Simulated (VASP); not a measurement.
Pd: single point with RPBE

Pd:

```
Pd
1.0
     4.35865    0.00000    0.00000
    -2.17933    3.77470    0.00000
     0.00000    0.00000    2.59392
Pd
3
Direct
  0.00000 0.00000 0.00000
  0.33333 0.66667 0.50000
  0.66667 0.33333 0.50000
```

This isn't the form of Pd at room conditions, which is fcc.

| Property | Result |
| --- | --- |
| Program | VASP 6.6.1 |
| Task | single point |
| Functional | RPBE |
| Potentials or basis | VASP PAW PBE potentials, release 64 (Pd) |
| Cutoff | 520 eV |
| k mesh | 9 × 9 × 13 |
| Occupations | fermi-dirac, width 0.1 eV |
| Spin | no spin polarisation |
| Dipole correction | no |
| Further INCAR settings | ALGO = Normal; EDIFF = 1e-07; NBANDS = 22 |

```yaml
Pressure: 24.9 GPa
Band_gap_on_the_k_mesh: zero (bands 15 and 16 overlap by 0.97 eV)
```

Stress tensor (GPa, compression positive):
```
24.86  0.00  0.00
 0.00 24.86  0.00
 0.00  0.00 25.11
```

Levels at points of the mesh, in eV from the Fermi level:
```csv
k point,band 12,band 13,band 14,band 15,band 16,band 17,band 18,band 19
"(0.00, 0.00, 0.00)",-1.73,-1.60,-1.60,0.14,0.14,7.79,7.79,7.79
```

Wall time 23 s on 1 thread of Intel(R) Xeon(R) 6975P-C (Granite Rapids), on a shared host, peak memory 0.19 GiB.

Caveat: the cell stands under pressure; the PAW data sets were made with another functional, which shifts forces and pressure a little.
